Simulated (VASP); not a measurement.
Mg2Si, 3 atoms in the cell. Symmetry: Fm-3m, No. 225, cubic system. Conventional cell: a = 6.338 Å, b = 6.338 Å, c = 6.338 Å, α = 90.00°, β = 90.00°, γ = 90.00°. Mg (site symmetry -43m) has 4 Si at 2.74 Å and 6 Mg at 3.17 Å within 3.6 Å. Si (site symmetry m-3m) has 8 Mg at 2.74 Å within 3.6 Å. 

| Quantity | Value |
| --- | --- |
| Program | VASP 6.6.1 |
| Task | single point |
| Functional | HSE06 |
| Potentials or basis | VASP PAW PBE potentials, release 64 (Mg, Si) |
| Cutoff | 520 eV |
| k mesh | 2 × 2 × 2 |
| Occupations | gaussian, width 0.01 eV |
| Spin | no spin polarisation |
| Dipole correction | no |
| Grid for exact exchange (PRECFOCK) | Normal |
| Further INCAR settings | ALGO = Normal; EDIFF = 1e-06; NBANDS = 11 |
| Share of exact exchange | 0.25 |
| Screening parameter | 0.2079 1/Å |

Potentials or basis: VASP PAW PBE potentials, release 64 (Mg, Si).

Run with:

```bash
$ cat potpaw_PBE.64/Mg/POTCAR potpaw_PBE.64/Si/POTCAR > POTCAR
$ cp INCAR.step1 INCAR
$ mpirun -np 1 vasp_std > vasp.out
$ cp INCAR.step2 INCAR
$ mpirun -np 1 vasp_std > vasp.out
```

Hardware: 1 thread of Intel Xeon 8259CL, with other jobs on the host.

Question: Estimate the wall time of this run.

Answer: It took 46 s on 1 thread of Intel Xeon 8259CL, on a shared host, peak memory 0.3 GiB. Counts: k points 3.
